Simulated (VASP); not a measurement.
Set up this calculation in VASP 6.6.1, as the native input.

```yaml
Task: single point
Functional: PBE
Potentials_or_basis: VASP PAW PBE potentials, release 64 (Si, O)
Cutoff: 600 eV
k_mesh: 4 × 4 × 4
Occupations: gaussian, width 0.1 eV
Spin: no spin polarisation
Dipole_correction: no
Further_INCAR_settings: ALGO = Normal; EDIFF = 1e-06; NBANDS = 44
```

The structure of SiO2 lies in POSCAR:

```
SiO2
1.0
    4.1141230000      0.0000000000      0.0000000000
    0.0000000000      5.0812480000      0.0000000000
    0.0000000000      0.0000000000      4.5271630000
Si O
4 8
Direct
    0.5000000000      0.3476890000      0.7500000000
    0.0000000000      0.1523110000      0.2500000000
    0.5000000000      0.6523110000      0.2500000000
    0.0000000000      0.8476890000      0.7500000000
    0.2691010000      0.6175780000      0.5799690000
    0.7691010000      0.8824220000      0.4200310000
    0.2308990000      0.8824220000      0.0799690000
    0.7308990000      0.6175780000      0.9200310000
    0.2691010000      0.3824220000      0.0799690000
    0.7691010000      0.1175780000      0.9200310000
    0.2308990000      0.1175780000      0.5799690000
    0.7308990000      0.3824220000      0.4200310000
```

One way to write it, as run:

INCAR

```
PREC = Accurate ; ENCUT = 600
EDIFF = 1E-6 ; ISMEAR = 0
SIGMA = 0.1 ; LREAL = False
LASPH = True ; NELM = 120
ALGO = Normal ; ISIF = 2
LWAVE = False ; LCHARG = False
GGA = PE ; NBANDS = 44
GGA_COMPAT = False
```

KPOINTS

```
Automatic mesh
0
Gamma
  4 4 4
```

Potentials or basis: VASP PAW PBE potentials, release 64 (Si, O).

Command:

```console
$ cat potpaw_PBE.64/Si/POTCAR potpaw_PBE.64/O/POTCAR > POTCAR
$ mpirun -np 1 vasp_std > vasp.out
```

Results of the run:

The pressure is -0.3 GPa. The largest force is 0.004 eV/Å and the band gap on the k mesh is 5.26 eV.

Run time: 2.6 min on 1 thread of Oxide Virtual Turin-like Processor, with other jobs on the host, peak memory 0.23 GiB.
